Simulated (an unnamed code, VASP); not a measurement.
**Two plane-wave programs on Hf2ZrC3**

```
Zr Hf C
1.0
     3.30498    0.00000    0.00000
    -1.65249    2.86220    0.00000
     0.00000    0.00000    8.07652
Zr Hf C
1 2 3
Direct
  0.00000 0.00000 0.00000
  0.66667 0.33333 0.66564
  0.33333 0.66667 0.33436
  0.33333 0.66667 0.83050
  0.66667 0.33333 0.16950
  0.00000 0.00000 0.50000
```

Alike in both runs: task relaxation of cell and atoms; functional PBE; k mesh 12 × 12 × 4; occupations gaussian, width 0.1 eV; no spin polarisation.

```csv
,VASP,unnamed code
version,VASP 6.6.1,unnamed code
potentials or method,"VASP PAW PBE potentials, release 64 (Zr_sv, Hf_pv, C)","scalar-relativistic, plane waves, PAW"
plane-wave cutoff (eV),600,420
valence electrons in the cell,44,76
```

|  | VASP | unnamed code | unnamed code less VASP |
| --- | --- | --- | --- |
| gap on the k mesh at the Fermi level, each at its own relaxed structure (eV) | none | none | - |
| relaxed volume (Å³/atom) | 12.71 | 12.74 | +0.023 |
| relaxed length of the cell vector where the two differ most in proportion (Å) | 3.300 | 3.302 | +0.0020 |

A gap of «none» marks a metal or a gap that the smearing closes. VASP's potentials hold 44 valence electrons a cell and the unnamed code's 76, so a difference there can come from the potentials and not from the codes.

Neither program's run includes spin-orbit coupling.

How long it took:

- unnamed code: 64 s of wall time on 1 thread of an Arm Neoverse V1, started by `dft run input.yaml --threads 1 --pin off --max-ram 2560MiB --backend cpu --events-out ev --progress --plain --runs-dir out`.

Each run was timed once on a host shared with other jobs, which can slow it. The unnamed code's time covers its whole relaxation, of 4 steps. The unnamed code was a development build. These times show the scale of the cost.
